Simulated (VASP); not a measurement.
# CdTe (F-43m) in VASP: a series of runs

The runs below take CdTe through single point, with PBE.

All numbers are computed with VASP 6.6.1; they aren't measurements. Logs are shortened: lines on timing, memory, paths and dates and some standing lists are left out, and cuts for length are marked.

## Step 1: The cell of the first run

It takes space group F-43m (No. 216, cubic). Conventional cell: a = 6.552 Å, b = 6.552 Å, c = 6.552 Å, α = 90.00°, β = 90.00°, γ = 90.00°. Cd (site symmetry -43m) has 4 Te at 2.84 Å within 3.7 Å. Within 3.7 Å of Te (site symmetry -43m) lie 4 Cd at 2.84 Å.

## Step 2: Single point, PBE (35.16 Å³/atom)

INCAR reads:

```
ALGO = Normal ; EDIFF = 1E-6
ENCUT = 500 ; GGA = PE
GGA_COMPAT = False ; ISIF = 2
ISMEAR = 0 ; LASPH = True
LCHARG = False ; LREAL = False
LWAVE = False ; NBANDS = 16
NELM = 120 ; PREC = Accurate
SIGMA = 0.02
```

KPOINTS reads:

```
k-points
0
Gamma
  10 10 10
```

POSCAR reads:

```
CdTe
1.0
    0.0000000000      3.2760943444      3.2760943444
    3.2760943444      0.0000000000      3.2760943444
    3.2760943444      3.2760943444      0.0000000000
Cd Te
1 1
Direct
    0.0000000000      0.0000000000      0.0000000000
    0.2500000000      0.2500000000      0.2500000000
```

Potentials or basis: VASP PAW PBE potentials, release 64 (Cd, Te).

Command:

```sh
$ cat potpaw_PBE.64/Cd/POTCAR potpaw_PBE.64/Te/POTCAR > POTCAR
$ mpirun -np 1 vasp_std > vasp.out
```

OUTCAR:

```text
EDIFF = 1E-6
   ENCUT = 500
   GGA = PE
   ISIF = 2
   ISMEAR = 0
   LASPH = True
   LREAL = False
   NELM = 120
   PREC = Accurate

 ion  position               nearest neighbor table
   1  0.000  0.000  0.000-   2 2.84   2 2.84   2 2.84   2 2.84
   2  0.250  0.250  0.250-   1 2.84   1 2.84   1 2.84   1 2.84

  LATTYP: Found a face centered cubic cell.
 ALAT       =     6.5521886888

  Lattice vectors:

 A1 = (   0.0000000000,   3.2760943444,   3.2760943444)
 A2 = (   3.2760943444,   0.0000000000,   3.2760943444)
 A3 = (   3.2760943444,   3.2760943444,   0.0000000000)

Analysis of symmetry for initial positions (statically):
=====================================================================
 Subroutine PRICEL returns:
 Original cell was already a primitive cell.

 Routine SETGRP: Setting up the symmetry group for a
 face centered cubic supercell.

 Subroutine GETGRP returns: Found 24 space group operations
 (whereof 24 operations were pure point group operations)
 out of a pool of 48 trial point group operations.

The static configuration has the point symmetry T_d .

Analysis of symmetry for dynamics (positions and initial velocities):
=====================================================================
 Subroutine PRICEL returns:
 Original cell was already a primitive cell.

 Routine SETGRP: Setting up the symmetry group for a
 face centered cubic supercell.

 Subroutine GETGRP returns: Found 24 space group operations
 (whereof 24 operations were pure point group operations)
 out of a pool of 48 trial point group operations.

The dynamic configuration has the point symmetry T_d .

 Subroutine INISYM returns: Found 24 space group operations
 (whereof 24 operations are pure point group operations),
 and found     1 'primitive' translations

----------------------------------------------------------------------------------------

                                     Primitive cell

  volume of cell :      70.3233

  direct lattice vectors                    reciprocal lattice vectors
     0.000000000  3.276094344  3.276094344    -0.152620757  0.152620757  0.152620757
     3.276094344  0.000000000  3.276094344     0.152620757 -0.152620757  0.152620757
     3.276094344  3.276094344  0.000000000     0.152620757  0.152620757 -0.152620757

  length of vectors
     4.633097053  4.633097053  4.633097053     0.264346906  0.264346906  0.264346906

  position of ions in fractional coordinates (direct lattice)
     0.000000000  0.000000000  0.000000000
     0.250000000  0.250000000  0.250000000

  ion indices of the primitive-cell ions
   primitive index   ion index
                 1           1
                 2           2

----------------------------------------------------------------------------------------

 KPOINTS: k-points

Automatic generation of k-mesh.
 Grid dimensions read from file:
 generate k-points for:   10   10   10

 Generating k-lattice:

  Cartesian coordinates                     Fractional coordinates (reciprocal lattice)
    -0.015262076  0.015262076  0.015262076     0.100000000  0.000000000  0.000000000
     0.015262076 -0.015262076  0.015262076     0.000000000  0.100000000  0.000000000
     0.015262076  0.015262076 -0.015262076     0.000000000  0.000000000  0.100000000

  Length of vectors
     0.026434691  0.026434691  0.026434691

  Shift w.r.t. Gamma in fractional coordinates (k-lattice)
     0.000000000  0.000000000  0.000000000

 Subroutine IBZKPT returns following result:
 ===========================================

 Found     47 irreducible k-points:

 Following reciprocal coordinates:
            Coordinates               Weight
  0.000000  0.000000  0.000000      1.000000
  0.100000  0.000000  0.000000      8.000000
  0.200000  0.000000  0.000000      8.000000
  0.300000  0.000000  0.000000      8.000000
  0.400000  0.000000  0.000000      8.000000
  0.500000  0.000000  0.000000      4.000000
[... 16 lines left out ...]
  0.300000  0.300000  0.000000      6.000000
  0.400000  0.300000  0.000000     24.000000
 [... further k-points ...]
   k-points           NKPTS =     47   k-points in BZ     NKDIM =     47   number of bands    NBANDS=     16
   number of dos      NEDOS =    301   number of ions     NIONS =      2
   total plane-waves  NPLWV =  46656
   dimension x,y,z NGX =    36 NGY =   36 NGZ =   36
   dimension x,y,z NGXF=    72 NGYF=   72 NGZF=   72
   ions per type =               1   1
   NGX,Y,Z   is equivalent  to a cutoff of  12.92, 12.92, 12.92 a.u.
   NGXF,Y,Z  is equivalent  to a cutoff of  25.84, 25.84, 25.84 a.u.
 SYSTEM =  unknown system
   PREC   = accura    normal or accurate (medium, high low for compatibility)
   ISTART =      0    job   : 0-new  1-cont  2-samecut
   ICHARG =      2    charge: 1-file 2-atom 10-const
   ISPIN  =      1    spin polarized calculation?
   LNONCOLLINEAR =      F non collinear calculations
   LSORBIT =      F    spin-orbit coupling
   LASPH  =      T    aspherical Exc in radial PAW
   ENCUT  =  500.0 eV  36.75 Ry    6.06 a.u.   8.45  8.45  8.45*2*pi/ulx,y,z
   NELM   =    120;   NELMIN=  2; NELMDL= -5     # of ELM steps
   EDIFF  = 0.1E-05   stopping-criterion for ELM
   LREAL  =      F    real-space projection
   EDIFFG = 0.1E-04   stopping-criterion for IOM
   NSW    =      0    number of steps for IOM
   IBRION =     -1    ionic relax: 0-MD 1-quasi-New 2-CG
   NFREE  =      0    steps in history (QN), initial steepest desc. (CG)
   ISIF   =      2    stress and relaxation
   ISYM   =      2    0-nonsym 1-usesym 2-fastsym
   POTIM  = 0.5000    time-step for ionic-motion
   TEBEG  =    0.0;   TEEND  =   0.0 temperature during run
   PSTRESS=    0.0 pullay stress
   NELECT =      18.0000    total number of electrons
   NUPDOWN=      -1.0000    fix difference up-down
   EMIN   =  10.00;   EMAX   =-10.00  energy-range for DOS
   EFERMI =   0.00;   METHOD = LEGACY
   ISMEAR =     0;   SIGMA  =   0.02  broadening in eV -4-tet -1-fermi 0-gaus
   EFERMI_NEDOS =   21; number of points for ismear=-14 and -15
   IALGO  =     38    algorithm
   IMIX   =      4    mixing-type and parameters
     AMIX     =   0.40;   BMIX     =  1.00
     AMIX_MAG =   1.60;   BMIX_MAG =  1.00
  volume/ion in A,a.u.               =      35.16       237.28
  Fermi-wavevector in a.u.,A,eV,Ry     =   1.039440  1.964256 14.700207  1.080435
  Thomas-Fermi vector in A             =   2.173970
   LORBIT       =      0    0 simple, 1 ext, 2 COOP (PROOUT), +10 PAW based schemes
   GGA     = PE    functional components
   LHFCALC =     F    Hartree Fock is set to
   AEXX    =    0.0000 exact exchange contribution
   IVDW    =     0    specifies the selected vdW correction
   LEPSILON=     F    determine dielectric tensor
   LRPA    =     F    only Hartree local field effects (RPA)
 non-spin polarized calculation
 Gauss-broadening in eV      SIGMA  =   0.02
  energy-cutoff  :      500.00
  volume of cell :       70.32
 maximum number of plane-waves:      1816
 NGX is ok and might be reduce to    36

 number of electron      18.0000005 magnetization

 Free energy of the ion-electron system (eV)
  ---------------------------------------------------
  ext. energy  EPLUGINS =         0.00000000
  ---------------------------------------------------
  free energy    TOTEN  =        -4.80386292 eV

  energy without entropy =       -4.80386292  energy(sigma->0) =       -4.80386292

 E-fermi :   2.1736     XC(G=0):  -8.4405

 val. band max:        2.0535027562   @ k =   0.0000   0.0000   0.0000
 cond. band min:       2.7262464168   @ k =   0.0000   0.0000   0.0000
 fundamental gap:      0.6727436606
 Fermi energy:         2.1736092222

 k-point     1 :       0.0000    0.0000    0.0000
  band No.  band energies     occupation
      1      -8.9377      2.00000
      2      -6.1234      2.00000
      3      -6.1234      2.00000
      4      -6.1234      2.00000
      5      -5.8864      2.00000
      6      -5.8864      2.00000
[... 8 lines left out ...]
     15      11.3543      0.00000
     16      11.3543      0.00000

 k-point     2 :       0.1000    0.0000    0.0000
  band No.  band energies     occupation
      1      -8.9026      2.00000
      2      -6.1168      2.00000
      3      -6.1168      2.00000
      4      -6.0956      2.00000
      5      -5.8869      2.00000
      6      -5.8869      2.00000
[... 8 lines left out ...]
     15      10.8198      0.00000
     16      10.8198      0.00000

 k-point     3 :       0.2000    0.0000    0.0000
  band No.  band energies     occupation
      1      -8.8102      2.00000
      2      -6.1004      2.00000
      3      -6.1004      2.00000
      4      -6.0056      2.00000
      5      -5.8873      2.00000
      6      -5.8873      2.00000
[... 8 lines left out ...]
     15      10.4476      0.00000
     16      10.4858      0.00000

 k-point     4 :       0.3000    0.0000    0.0000
  band No.  band energies     occupation
      1      -8.6964      2.00000
      2      -6.0823      2.00000
      3      -6.0823      2.00000
      4      -5.8851      2.00000
      5      -5.8851      2.00000
      6      -5.8471      2.00000
[... 8 lines left out ...]
     15      10.6811      0.00000
     16      10.6811      0.00000
[... 324 lines left out ...]
 k-point    22 :      -0.2000    0.2000    0.0000
  band No.  band energies     occupation
      1      -8.6583      2.00000
      2      -6.0735      2.00000
      3      -6.0623      2.00000
      4      -5.8959      2.00000
      5      -5.8954      2.00000
      6      -5.7885      2.00000
[... 8 lines left out ...]
     15      11.5480      0.00000
     16      12.2195      0.00000

 k-point    23 :       0.3000    0.3000    0.0000
  band No.  band energies     occupation
      1      -8.6195      2.00000
      2      -6.0302      2.00000
      3      -6.0302      2.00000
      4      -5.9623      2.00000
      5      -5.8681      2.00000
      6      -5.7720      2.00000
[... 8 lines left out ...]
     15      12.0982      0.00000
     16      13.4195      0.00000

 k-point    24 :       0.4000    0.3000    0.0000
  band No.  band energies     occupation
      1      -8.5496      2.00000
      2      -6.0191      2.00000
      3      -6.0118      2.00000
      4      -5.9538      2.00000
      5      -5.8655      2.00000
      6      -5.6391      2.00000
[... 8 lines left out ...]
     15      12.4899      0.00000
     16      13.6125      0.00000

 [... further k-points ...]
[... 5 lines left out ...]
  --------------------------------------------------------------------------------------
  -------------------------------------------------------------------------------------
  Total        0.5539693      0.5539693      0.5539693     -0.0000000      0.0000000      0.0000000
  in kB       12.6210954     12.6210954     12.6210954     -0.0000000      0.0000000      0.0000000
  external PRESSURE =      12.6210954 kB  Pullay stress =       0.0000000 kB

 VOLUME and BASIS-vectors are now :
 -----------------------------------------------------------------------------
  energy-cutoff  :      500.00
  volume of cell :       70.32
      direct lattice vectors                 reciprocal lattice vectors
     0.000000000  3.276094344  3.276094344    -0.152620757  0.152620757  0.152620757
     3.276094344  0.000000000  3.276094344     0.152620757 -0.152620757  0.152620757
     3.276094344  3.276094344  0.000000000     0.152620757  0.152620757 -0.152620757

 POSITION                                       TOTAL-FORCE (eV/Angst)
 -----------------------------------------------------------------------------------
      0.00000      0.00000      0.00000        -0.000000     -0.000000     -0.000000
      1.63805      1.63805      1.63805         0.000000      0.000000      0.000000
 -----------------------------------------------------------------------------------
    total drift:                                0.000000      0.000000      0.000000

  FREE ENERGIE OF THE ION-ELECTRON SYSTEM (eV)
  ---------------------------------------------------
  free  energy   TOTEN  =        -4.8038629208 eV

  energy  without entropy=       -4.8038629208  energy(sigma->0) =       -4.80386292
```

Run time: 79 s. Hardware: 1 thread of Intel Xeon 8481C, shared host; peak memory 0.23 GiB.

Results:

```yaml
Free_energy: -4.8039 eV
Pressure: 1.3 GPa
Band_gap_on_the_k_mesh: 0.67 eV
```

Caveat: semilocal functionals underestimate gaps, and a narrow one can read as zero; spin-orbit coupling is left out, which moves the levels of the heavy elements. PBE gaps usually lie below the measured ones, often by a third to a half.

## Step 3: Single point, PBE (39.51 Å³/atom)

This run uses another cell than the first one, of 39.51 Å³/atom.

INCAR reads:

```
PREC = Accurate ; ENCUT = 500
EDIFF = 1E-6 ; ISMEAR = 0
SIGMA = 0.02 ; LREAL = F
LASPH = T ; NELM = 120
ALGO = Normal ; ISIF = 2
LWAVE = F ; LCHARG = F
GGA = PE ; NBANDS = 16
GGA_COMPAT = F
```

KPOINTS reads:

```
Automatic mesh
0
Gamma
  10 10 10
```

POSCAR reads:

```
CdTe
1.0
    0.0000000000      3.4059739439      3.4059739439
    3.4059739439      0.0000000000      3.4059739439
    3.4059739439      3.4059739439      0.0000000000
Cd Te
1 1
Direct
    0.0000000000      0.0000000000      0.0000000000
    0.2500000000      0.2500000000      0.2500000000
```

Potentials or basis: VASP PAW PBE potentials, release 64 (Cd, Te).

Command:

```sh
$ cat potpaw_PBE.64/Cd/POTCAR potpaw_PBE.64/Te/POTCAR > POTCAR
$ mpirun -np 1 vasp_std > vasp.out
```

Run time: 37 s. Hardware: 1 thread of Intel Xeon (Emerald Rapids), shared host; peak memory 0.24 GiB.

The run converged. Its results:

```yaml
Free_energy: -4.7615 eV
Pressure: -2.4 GPa
Band_gap_on_the_k_mesh: 0.34 eV
```

Levels at points of the mesh, in eV from the valence-band top:
```
           k point  band 6  band 7  band 8  band 9  band 10  band 11  band 12  band 13
(0.00, 0.00, 0.00)   -7.72    0.00    0.00    0.00     0.34     4.67     4.67     4.67
(0.50, 0.00, 0.00)   -7.47   -3.66   -0.58   -0.58     1.66     5.21     5.21     6.81
(0.50, 0.50, 0.00)   -7.38   -3.64   -1.41   -1.41     2.62     2.90     8.10     8.38
```

Caveat: semilocal functionals underestimate gaps, and a narrow one can read as zero; spin-orbit coupling is left out, which moves the levels of the heavy elements.

## Step 4: Single point, PBE (38.42 Å³/atom)

This run uses another cell than the first one, of 38.42 Å³/atom.

INCAR reads:

```
SYSTEM = CdTe
PREC     = Accurate       ! precision mode
ENCUT    = 500            ! plane-wave cutoff, eV
EDIFF    = 1E-6           ! SCF threshold, eV
ISMEAR   = 0              ! smearing method
SIGMA    = 0.02           ! smearing width, eV
LREAL    = .FALSE.        ! projectors in reciprocal space
LASPH    = .TRUE.         ! aspherical terms in the spheres
NELM     = 120            ! most SCF steps
ALGO     = Normal         ! electronic algorithm
ISIF     = 2              ! what is computed and relaxed
LWAVE    = .FALSE.        ! write WAVECAR
LCHARG   = .FALSE.        ! write CHGCAR
GGA      = PE             ! functional
NBANDS   = 16             ! bands
GGA_COMPAT= .FALSE.
```

KPOINTS reads:

```
Automatic mesh
0
G
  10 10 10
  0 0 0
```

POSCAR reads:

```
CdTe
1.0
    0.0000000000      3.3744353370      3.3744353370
    3.3744353370      0.0000000000      3.3744353370
    3.3744353370      3.3744353370      0.0000000000
Cd Te
1 1
Direct
    0.0000000000      0.0000000000      0.0000000000
    0.2500000000      0.2500000000      0.2500000000
```

Command:

```sh
$ cat potpaw_PBE.64/Cd/POTCAR potpaw_PBE.64/Te/POTCAR > POTCAR
$ mpirun -np 1 vasp_std > vasp.out
```

Run time: 36 s. Hardware: 1 thread of Intel Xeon (Emerald Rapids), shared host; peak memory 0.23 GiB.

Results (log left out):

```
Free energy            : -4.7895 eV
Pressure               : -1.7 GPa
Band gap on the k mesh : 0.41 eV
```

Levels at points of the mesh, in eV from the valence-band top:
```
           k point  band 6  band 7  band 8  band 9  band 10  band 11  band 12  band 13
(0.00, 0.00, 0.00)   -7.76    0.00    0.00    0.00     0.41     4.66     4.66     4.66
(0.50, 0.00, 0.00)   -7.50   -3.79   -0.61   -0.61     1.69     5.21     5.21     6.89
(0.50, 0.50, 0.00)   -7.40   -3.76   -1.49   -1.49     2.64     2.85     8.23     8.52
```

Caveat: semilocal functionals underestimate gaps, and a narrow one can read as zero; spin-orbit coupling is left out, which moves the levels of the heavy elements. PBE gaps usually lie below the measured ones, often by a third to a half.

## Step 5: The runs side by side

| cell | gap on the mesh (eV) | pressure (GPa) |
| --- | --- | --- |
| a = 4.633 Å, angles 60.0°, 2 atoms | 0.67 | 1.3 |
| a = 4.817 Å, angles 60.0°, 2 atoms | 0.34 | -2.4 |
| a = 4.772 Å, angles 60.0°, 2 atoms | 0.41 | -1.7 |

Alike in all rows: task single point; level PBE; potentials or basis VASP PAW PBE potentials, release 64 (Cd, Te); no spin polarisation; k mesh 10 × 10 × 10; cutoff (eV) 500; smearing gaussian 0.02 eV.

Caveats: semilocal functionals underestimate gaps, and a narrow one can read as zero; spin-orbit coupling is left out, which moves the levels of the heavy elements.

Absolute energies hang on the potentials; compare differences alone.
